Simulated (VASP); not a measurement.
# WS2 (R3m) in VASP: electric field gradients with LDA

Aim: the electric field gradients of WS2 with LDA.

Program: VASP 6.6.1. These are calculated values, not measurements. Logs are shortened: lines on timing, memory, paths and dates and some standing lists are left out, and cuts for length are marked.

### 1 The cell of the first run

It takes space group R3m (No. 160, trigonal). Conventional cell: a = 3.185 Å, b = 3.185 Å, c = 19.469 Å, α = 90.00°, β = 90.00°, γ = 120.00°. W (site symmetry 3m) has 6 S at 2.41 Å and 6 W at 3.18 Å within 3.2 Å. Within 3.2 Å of S (site symmetry 3m) lie 3 W at 2.41 Å and 7 S at 3.12 to 3.18 Å. Within 3.2 Å of S (site symmetry 3m) lie 3 W at 2.41 Å and 7 S at 3.12 to 3.18 Å.

### 2 Electric field gradients, LDA

Contents of INCAR:

```
SYSTEM = WS2
PREC = Accurate
ENCUT = 400
EDIFF = 1E-8
ISMEAR = -1
SIGMA = 0.03
LREAL = .False.
LASPH = .True.
NELM = 120
ALGO = Normal
ISIF = 2
LWAVE = .False.
LCHARG = .False.
LEFG = .True.
NBANDS = 20
GGA_COMPAT = .False.
```

Contents of KPOINTS:

```
Automatic mesh
0
Gamma
  10 10 10
  0 0 0
```

Contents of POSCAR:

```
WS2
1.0
    1.5924332554      0.9193917687      6.4898005779
   -1.5924332554      0.9193917687      6.4898005779
    0.0000000000     -1.8387835373      6.4898005779
W S
1 2
Direct
    0.9993321300      0.9993321300      0.9993321300
    0.5858876800      0.5858876800      0.5858876800
    0.7460801900      0.7460801900      0.7460801900
```

Potentials or basis: VASP PAW LDA potentials, release 64 (W_sv, S).

The run is started by

```
cat potpaw_LDA.64/W_sv/POTCAR potpaw_LDA.64/S/POTCAR > POTCAR
mpirun -np 1 vasp_std > vasp.out
```

OUTCAR:

```text
SYSTEM = WS2
   PREC = Accurate
   ENCUT = 400
   EDIFF = 1E-8
   ISMEAR = -1
   LREAL = .False.
   LASPH = .True.
   NELM = 120
   ISIF = 2

 ion  position               nearest neighbor table
   1  0.999  0.999  0.999-   3 2.41   3 2.41   3 2.41   2 2.41   2 2.41   2 2.41
   2  0.586  0.586  0.586-   1 2.41   1 2.41   1 2.41
   3  0.746  0.746  0.746-   1 2.41   1 2.41   1 2.41

  LATTYP: Found a trigonal (rhomboedric) cell.
 ALAT       =     6.7452677069
 COS(alpha) =     0.8885310035

  Lattice vectors:

 A1 = (   1.5924332554,   0.9193917687,   6.4898005779)
 A2 = (  -1.5924332554,   0.9193917687,   6.4898005779)
 A3 = (   0.0000000000,  -1.8387835373,   6.4898005779)

Analysis of symmetry for initial positions (statically):
=====================================================================
 Subroutine PRICEL returns:
 Original cell was already a primitive cell.

 Routine SETGRP: Setting up the symmetry group for a
 trigonal (rhombohedral) supercell.

 Subroutine GETGRP returns: Found  6 space group operations
 (whereof  6 operations were pure point group operations)
 out of a pool of 12 trial point group operations.

The static configuration has the point symmetry C_3v.

Analysis of symmetry for dynamics (positions and initial velocities):
=====================================================================
 Subroutine PRICEL returns:
 Original cell was already a primitive cell.

 Routine SETGRP: Setting up the symmetry group for a
 trigonal (rhombohedral) supercell.

 Subroutine GETGRP returns: Found  6 space group operations
 (whereof  6 operations were pure point group operations)
 out of a pool of 12 trial point group operations.

The dynamic configuration has the point symmetry C_3v.

 Subroutine INISYM returns: Found  6 space group operations
 (whereof  6 operations are pure point group operations),
 and found     1 'primitive' translations

----------------------------------------------------------------------------------------

                                     Primitive cell

  volume of cell :      57.0091

  direct lattice vectors                    reciprocal lattice vectors
     1.592433255  0.919391769  6.489800578     0.313984902  0.181279268  0.051362647
    -1.592433255  0.919391769  6.489800578    -0.313984902  0.181279268  0.051362647
     0.000000000 -1.838783537  6.489800578     0.000000000 -0.362558536  0.051362647

  length of vectors
     6.745267707  6.745267707  6.745267707     0.366178663  0.366178663  0.366178663

  position of ions in fractional coordinates (direct lattice)
     0.999332130  0.999332130  0.999332130
     0.585887680  0.585887680  0.585887680
     0.746080190  0.746080190  0.746080190

  ion indices of the primitive-cell ions
   primitive index   ion index
                 1           1
                 2           2
                 3           3

----------------------------------------------------------------------------------------

 KPOINTS: Automatic mesh

Automatic generation of k-mesh.
 Grid dimensions read from file:
 generate k-points for:   10   10   10

 Generating k-lattice:

  Cartesian coordinates                     Fractional coordinates (reciprocal lattice)
     0.031398490  0.018127927  0.005136265     0.100000000  0.000000000  0.000000000
    -0.031398490  0.018127927  0.005136265     0.000000000  0.100000000  0.000000000
     0.000000000 -0.036255854  0.005136265     0.000000000  0.000000000  0.100000000

  Length of vectors
     0.036617866  0.036617866  0.036617866

  Shift w.r.t. Gamma in fractional coordinates (k-lattice)
     0.000000000  0.000000000  0.000000000

 Subroutine IBZKPT returns following result:
 ===========================================

 Found    116 irreducible k-points:

 Following reciprocal coordinates:
            Coordinates               Weight
  0.000000  0.000000  0.000000      1.000000
  0.100000  0.000000  0.000000      6.000000
  0.200000  0.000000  0.000000      6.000000
  0.300000  0.000000 -0.000000      6.000000
  0.400000  0.000000  0.000000      6.000000
  0.500000  0.000000 -0.000000      3.000000
[... 16 lines left out ...]
  0.300000  0.300000 -0.000000      6.000000
  0.400000  0.300000 -0.000000     12.000000
 [... further k-points ...]
   k-points           NKPTS =    116   k-points in BZ     NKDIM =    116   number of bands    NBANDS=     20
   number of dos      NEDOS =    301   number of ions     NIONS =      3
   total plane-waves  NPLWV = 110592
   dimension x,y,z NGX =    48 NGY =   48 NGZ =   48
   dimension x,y,z NGXF=    96 NGYF=   96 NGZF=   96
   ions per type =               1   2
   NGX,Y,Z   is equivalent  to a cutoff of  11.83, 11.83, 11.83 a.u.
   NGXF,Y,Z  is equivalent  to a cutoff of  23.66, 23.66, 23.66 a.u.
 SYSTEM =  WS2
   PREC   = accura    normal or accurate (medium, high low for compatibility)
   ISTART =      0    job   : 0-new  1-cont  2-samecut
   ICHARG =      2    charge: 1-file 2-atom 10-const
   ISPIN  =      1    spin polarized calculation?
   LNONCOLLINEAR =      F non collinear calculations
   LSORBIT =      F    spin-orbit coupling
   LASPH  =      T    aspherical Exc in radial PAW
   ENCUT  =  400.0 eV  29.40 Ry    5.42 a.u.  11.00 11.00 11.00*2*pi/ulx,y,z
   NELM   =    120;   NELMIN=  2; NELMDL= -5     # of ELM steps
   EDIFF  = 0.1E-07   stopping-criterion for ELM
   LREAL  =      F    real-space projection
   EDIFFG = 0.1E-06   stopping-criterion for IOM
   NSW    =      0    number of steps for IOM
   IBRION =     -1    ionic relax: 0-MD 1-quasi-New 2-CG
   NFREE  =      0    steps in history (QN), initial steepest desc. (CG)
   ISIF   =      2    stress and relaxation
   ISYM   =      2    0-nonsym 1-usesym 2-fastsym
   POTIM  = 0.5000    time-step for ionic-motion
   TEBEG  =    0.0;   TEEND  =   0.0 temperature during run
   PSTRESS=    0.0 pullay stress
   NELECT =      26.0000    total number of electrons
   NUPDOWN=      -1.0000    fix difference up-down
   EMIN   =  10.00;   EMAX   =-10.00  energy-range for DOS
   EFERMI =   0.00;   METHOD = LEGACY
   ISMEAR =    -1;   SIGMA  =   0.03  broadening in eV -4-tet -1-fermi 0-gaus
   EFERMI_NEDOS =   21; number of points for ismear=-14 and -15
   IALGO  =     38    algorithm
   IMIX   =      4    mixing-type and parameters
     AMIX     =   0.40;   BMIX     =  1.00
     AMIX_MAG =   1.60;   BMIX_MAG =  1.00
  volume/ion in A,a.u.               =      19.00       128.24
  Fermi-wavevector in a.u.,A,eV,Ry     =   1.260137  2.381314 21.605310  1.587945
  Thomas-Fermi vector in A             =   2.393662
   LORBIT       =      0    0 simple, 1 ext, 2 COOP (PROOUT), +10 PAW based schemes
   GGA     = CA    functional components
   LHFCALC =     F    Hartree Fock is set to
   AEXX    =    0.0000 exact exchange contribution
   IVDW    =     0    specifies the selected vdW correction
   LEPSILON=     F    determine dielectric tensor
   LRPA    =     F    only Hartree local field effects (RPA)
 non-spin polarized calculation
  energy-cutoff  :      400.00
  volume of cell :       57.01
 maximum number of plane-waves:      1047
 NGX is ok and might be reduce to    48

 number of electron      26.0000000 magnetization

 Free energy of the ion-electron system (eV)
  ---------------------------------------------------
  ext. energy  EPLUGINS =         0.00000000
  ---------------------------------------------------
  free energy    TOTEN  =       -26.20013858 eV

  energy without entropy =      -26.20013858  energy(sigma->0) =      -26.20013858

 E-fermi :   6.9857     XC(G=0): -10.8007

 val. band max:        6.3730193887   @ k =   0.5000   0.5000   0.5000
 cond. band min:       7.6172861862   @ k =  -0.2000   0.2000   0.0000
 fundamental gap:      1.2442667975
 Fermi energy:         6.9857005790

 k-point     1 :       0.0000    0.0000    0.0000
  band No.  band energies     occupation
      1     -67.7211      2.00000
      2     -32.2278      2.00000
      3     -32.0693      2.00000
      4     -32.0693      2.00000
      5      -8.9026      2.00000
      6      -7.0521      2.00000
[... 12 lines left out ...]
     19      13.9370      0.00000
     20      14.3049      0.00000

 k-point     2 :       0.1000    0.0000    0.0000
  band No.  band energies     occupation
      1     -67.7195      2.00000
      2     -32.2219      2.00000
      3     -32.1024      2.00000
      4     -32.0770      2.00000
      5      -8.7364      2.00000
      6      -7.0009      2.00000
[... 12 lines left out ...]
     19      14.1860      0.00000
     20      14.9613      0.00000

 k-point     3 :       0.2000    0.0000    0.0000
  band No.  band energies     occupation
      1     -67.7152      2.00000
      2     -32.2064      2.00000
      3     -32.1882      2.00000
      4     -32.0971      2.00000
      5      -8.2734      2.00000
      6      -6.8589      2.00000
[... 12 lines left out ...]
     19      14.7446      0.00000
     20      15.2081      0.00000

 k-point     4 :       0.3000    0.0000   -0.0000
  band No.  band energies     occupation
      1     -67.7098      2.00000
      2     -32.2924      2.00000
      3     -32.1871      2.00000
      4     -32.1218      2.00000
      5      -7.6258      2.00000
      6      -6.6643      2.00000
[... 12 lines left out ...]
     19      13.9222      0.00000
     20      14.4009      0.00000

 k-point     5 :       0.4000    0.0000    0.0000
  band No.  band energies     occupation
      1     -67.7055      2.00000
      2     -32.3753      2.00000
      3     -32.1714      2.00000
      4     -32.1417      2.00000
      5      -7.0050      2.00000
      6      -6.4877      2.00000
[... 12 lines left out ...]
     19      13.1179      0.00000
     20      13.8380      0.00000
[... 353 lines left out ...]
      6      -6.3833      2.00000
[... 12 lines left out ...]
     19      14.0614      0.00000
     20      15.1004      0.00000

 k-point    22 :      -0.2000    0.2000    0.0000
  band No.  band energies     occupation
      1     -67.7074      2.00000
      2     -32.3101      2.00000
      3     -32.1781      2.00000
      4     -32.1641      2.00000
      5      -7.3012      2.00000
      6      -6.5437      2.00000
[... 12 lines left out ...]
     19      14.0002      0.00000
     20      14.8694      0.00000

 k-point    23 :       0.3000    0.3000   -0.0000
  band No.  band energies     occupation
      1     -67.7098      2.00000
      2     -32.2924      2.00000
      3     -32.1871      2.00000
      4     -32.1218      2.00000
      5      -7.5996      2.00000
      6      -6.7037      2.00000
[... 12 lines left out ...]
     19      13.8299      0.00000
     20      14.6667      0.00000

 k-point    24 :       0.4000    0.3000   -0.0000
  band No.  band energies     occupation
      1     -67.7069      2.00000
      2     -32.3360      2.00000
      3     -32.1763      2.00000
      4     -32.1498      2.00000
      5      -7.1835      2.00000
      6      -6.5802      2.00000
[... 12 lines left out ...]
     19      13.6034      0.00000
     20      14.7111      0.00000

 [... further k-points ...]
[... 5 lines left out ...]
  --------------------------------------------------------------------------------------
  -------------------------------------------------------------------------------------
  Total       -2.1369846     -2.1369846     -1.4286992      0.0000000     -0.0000000      0.0000000
  in kB      -60.0575367    -60.0575367    -40.1519768      0.0000000     -0.0000000      0.0000000
  external PRESSURE =     -53.4223501 kB  Pullay stress =       0.0000000 kB

 VOLUME and BASIS-vectors are now :
 -----------------------------------------------------------------------------
  energy-cutoff  :      400.00
  volume of cell :       57.01
      direct lattice vectors                 reciprocal lattice vectors
     1.592433255  0.919391769  6.489800578     0.313984902  0.181279268  0.051362647
    -1.592433255  0.919391769  6.489800578    -0.313984902  0.181279268  0.051362647
     0.000000000 -1.838783537  6.489800578     0.000000000 -0.362558536  0.051362647

 POSITION                                       TOTAL-FORCE (eV/Angst)
 -----------------------------------------------------------------------------------
      0.00000      0.00000     19.45640         0.000000     -0.000000     -0.005418
      0.00000      0.00000     11.40688         0.000000      0.000000      0.285294
      0.00000      0.00000     14.52573         0.000000     -0.000000     -0.279876
 -----------------------------------------------------------------------------------
    total drift:                                0.000000      0.000000     -0.000181

  FREE ENERGIE OF THE ION-ELECTRON SYSTEM (eV)
  ---------------------------------------------------
  free  energy   TOTEN  =       -26.2001385776 eV

  energy  without entropy=      -26.2001385775  energy(sigma->0) =      -26.20013858

 Electric field gradients (V/A^2)
---------------------------------------------------------------------
 ion       V_xx      V_yy      V_zz      V_xy      V_xz      V_yz
---------------------------------------------------------------------
   1      81.631    81.631  -163.262     0.000     0.000    -0.000
   2      24.570    24.570   -49.141     0.000    -0.000    -0.000
   3      24.949    24.949   -49.897    -0.000    -0.000    -0.000
---------------------------------------------------------------------

 Electric field gradients after diagonalization (V/A^2)
 (convention: |V_zz| > |V_xx| > |V_yy|)
----------------------------------------------------------------------
 ion       V_xx      V_yy      V_zz     asymmetry (V_yy - V_xx)/ V_zz
----------------------------------------------------------------------
   1      81.631    81.631  -163.262       0.000
   2      24.570    24.570   -49.141       0.000
   3      24.949    24.949   -49.897       0.000
----------------------------------------------------------------------

           NMR quadrupolar parameters

 Cq : quadrupolar parameter    Cq=e*Q*V_zz/h
 eta: asymmetry parameters     (V_yy - V_xx)/ V_zz
 Q  : nuclear electric quadrupole moment in mb (millibarn)
----------------------------------------------------------------------
 ion       Cq(MHz)       eta       Q (mb)
----------------------------------------------------------------------
   1      -0.395       0.000       1.000
   2      -0.119       0.000       1.000
   3      -0.121       0.000       1.000
----------------------------------------------------------------------
```

Run time: 7.4 min. Hardware: 1 thread of Intel Xeon (Emerald Rapids), shared host; peak memory 0.29 GiB.

What came out:

```yaml
Free_energy: -26.2001 eV
Pressure: -5.3 GPa
Largest_force: 0.285 eV/Å
Band_gap_on_the_k_mesh: 1.24 eV (least direct gap 2.13 eV)
Largest_electric_field_gradient_by_atom: W -163.3; S -49.1, -49.9 V/Å²
```

Forces on the atoms (eV/Å):
```
W    0.000  0.000 -0.005
S    0.000  0.000  0.285
S    0.000  0.000 -0.280
```

Stress tensor (GPa, compression positive):
```
-6.01  0.00  0.00
 0.00 -6.01  0.00
 0.00  0.00 -4.02
```

Levels at points of the mesh, in eV from the valence-band top:
```tsv
k point	band 11	band 12	band 13	band 14	band 15	band 16
(0.00, 0.00, 0.00)	-2.20	-1.68	-0.98	2.31	2.31	2.57
(0.50, 0.00, 0.00)	-2.42	-1.74	-1.51	2.27	2.64	3.61
(0.50, 0.50, 0.00)	-2.83	-1.84	-1.38	2.24	2.75	3.26
(0.50, 0.50, 0.50)	-2.18	-2.18	0.00	2.36	2.36	2.50
```

Electric field gradients, principal values (V/Å²):
| atom | least | middle | greatest (by size) |
| --- | --- | --- | --- |
| 1 W | 81.631 | 81.631 | -163.262 |
| 2 S | 24.570 | 24.570 | -49.141 |
| 3 S | 24.949 | 24.949 | -49.897 |

Caveat: the cell stands under tension; without QUAD_EFG the Cq values of the log hold for a quadrupole moment of 1 mb, not for the nuclei; spin-orbit coupling is left out, which moves the levels of the heavy elements.
